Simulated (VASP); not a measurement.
Runs of VASP 6.6.1 on YN. The structure is that of space group F-43m (No. 216), or close to it. The cells are those of the table. 

```tsv
cell	gap on the mesh (eV)	pressure (GPa)
a = 3.649 Å, angles 60.0°, 2 atoms	2.22	8.4
a = 3.866 Å, angles 60.0°, 2 atoms	(a)	(c)
a = 3.713 Å, angles 60.0°, 2 atoms	(b)	1.5
a = 3.776 Å, angles 60.0°, 2 atoms	1.96	-3.8
a = 3.681 Å, angles 60.0°, 2 atoms	2.16	4.8
```

Alike in all rows: task single point; level PBE; potentials or basis VASP PAW PBE potentials, release 64 (Y_sv, N); no spin polarisation; k mesh 6 × 6 × 6; cutoff (eV) 600; smearing gaussian 0.01 eV.

Fill in the values left out.

(a) 1.79; (b) 2.09; (c) -9.8.

A k mesh can miss the band edges, and the runs leave out spin-orbit coupling on Y.

Timing: 5 timed runs behind this (PBE single point; inputs of 2 atoms) needed 10 to 14 s of wall time each (median 11 s), on one MPI rank of Intel Xeon 6975P-C (Granite Rapids). The hosts were shared with other jobs, which can slow a run.
